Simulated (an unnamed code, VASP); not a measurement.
Two plane-wave programs on MgO

The input POSCAR:

```
MgO
1.0
    3.2224528430      0.0000000001      0.0000000000
   -1.6112264216      2.8476796169      0.0000000000
    0.0000000000      0.0000000000      5.0343664111
Mg O
2 2
Direct
    0.3346460202      0.6692920404     -0.0086419941
    0.6653539798      0.3307079596      0.4913580059
    0.3349960310      0.6699920620      0.3836419941
    0.6650039690      0.3300079380      0.8836419941
```

The input INCAR.step1:

```
SYSTEM = MgO
ALGO     = Normal         ! electronic algorithm
EDIFF    = 1E-4           ! SCF threshold, eV
ENCUT    = 520            ! plane-wave cutoff, eV
GGA      = PE             ! functional
ISMEAR   = 0              ! smearing method
LASPH    = .TRUE.         ! aspherical terms in the spheres
LCHARG   = .FALSE.        ! write CHGCAR
LREAL    = .FALSE.        ! projectors in reciprocal space
LWAVE    = .TRUE.         ! write WAVECAR
NBANDS   = 16             ! bands
NELM     = 80             ! most SCF steps
PREC     = Accurate       ! precision mode
SIGMA    = 0.01           ! smearing width, eV
```

The input INCAR.step2:

```
SYSTEM = MgO
ALGO     = Normal         ! electronic algorithm
EDIFF    = 1E-6           ! SCF threshold, eV
ENCUT    = 520            ! plane-wave cutoff, eV
ISIF     = 2              ! what is computed and relaxed
ISMEAR   = 0              ! smearing method
ISTART   = 1            
LASPH    = .TRUE.         ! aspherical terms in the spheres
LCHARG   = .TRUE.         ! write CHGCAR
LELF     = .TRUE.         ! ELF
LMIXTAU  = .TRUE.       
LREAL    = .FALSE.        ! projectors in reciprocal space
LVHAR    = .TRUE.       
LWAVE    = .FALSE.        ! write WAVECAR
METAGGA  = R2SCAN         ! meta-GGA
NBANDS   = 16             ! bands
NELM     = 80             ! most SCF steps
PREC     = Accurate       ! precision mode
SIGMA    = 0.01           ! smearing width, eV
```

The input KPOINTS:

```
k-points
0
G
  12 12 6
  0 0 0
```

Input for the unnamed code:

```yaml
crystal:
  lattice:
    - [3.222452843, 1.0e-10, 0.0]
    - [-1.6112264216, 2.8476796169, 0.0]
    - [0.0, 0.0, 5.0343664111]
  atoms:
    - { symbol: Mg, position: [0.3346460202, 0.6692920404, -0.0086419941] }
    - { symbol: Mg, position: [0.6653539798, 0.3307079596, 0.4913580059] }
    - { symbol: O, position: [0.334996031, 0.669992062, 0.3836419941] }
    - { symbol: O, position: [0.665003969, 0.330007938, 0.8836419941] }
kpoints:
  mp_grid: { grid: [12, 12, 6] }
  band_path:
    path:
      - [0.0, 0.0, 0.0]
      - [0.5, 0.0, 0.0]
      - [0.3333333333, 0.3333333333, 0.0]
      - [0.0, 0.0, 0.5]
      - [0.5, 0.0, 0.5]
      - [0.3333333333, 0.3333333333, 0.5]
    npoints: 1
hamiltonian:
  xc: r2scan
scf:
  occupations: { method: fixed }
  n_extra_bands: 5
output:
  forces: true
  stress: true
  eigenvalues: true
  write_density: true
  write_potential: true
  elf: true
  volumetric_format: npy
```

Change from the starting cell: uniaxial_x strain -2.0%.

Alike in both runs: task single point; functional r2SCAN; k mesh 12 × 12 × 6; no spin polarisation.

```csv
,VASP,unnamed code
version,VASP 6.6.1,unnamed code
potentials or method,"VASP PAW PBE potentials, release 64 (Mg, O)","plane waves, PAW"
plane-wave cutoff (eV),520,500
occupations,"gaussian, width 0.01 eV",fixed
valence electrons in the cell,16,32
```

The unnamed code gave:

```
gap on the k mesh at the Fermi level (eV)                     : 4.38
pressure (GPa)                                                : 2.8
traceless stress, the component that is largest in VASP (GPa) : 1.43
```

What did VASP give for the same quantities?

gap on the k mesh at the Fermi level (eV): 4.36; pressure (GPa): 2.3; traceless stress, the component that is largest in VASP (GPa): 1.44.

VASP's potentials were made for PBE, not for r2SCAN. VASP's potentials hold 16 valence electrons a cell and the unnamed code's 32, so a difference there can come from the potentials and not from the codes.

Cost of the runs:

- unnamed code: 36 s of wall time on 2 threads of an Arm Neoverse N1, started by `dft run input.yaml --threads 2 --pin off --max-ram 2211MiB --backend cpu --events-out ev --progress --plain --runs-dir out`.

Each run was timed once on a shared host, so it is rough. A time includes anything else that the run computed. The unnamed code was a development build. These times show the scale of the cost.
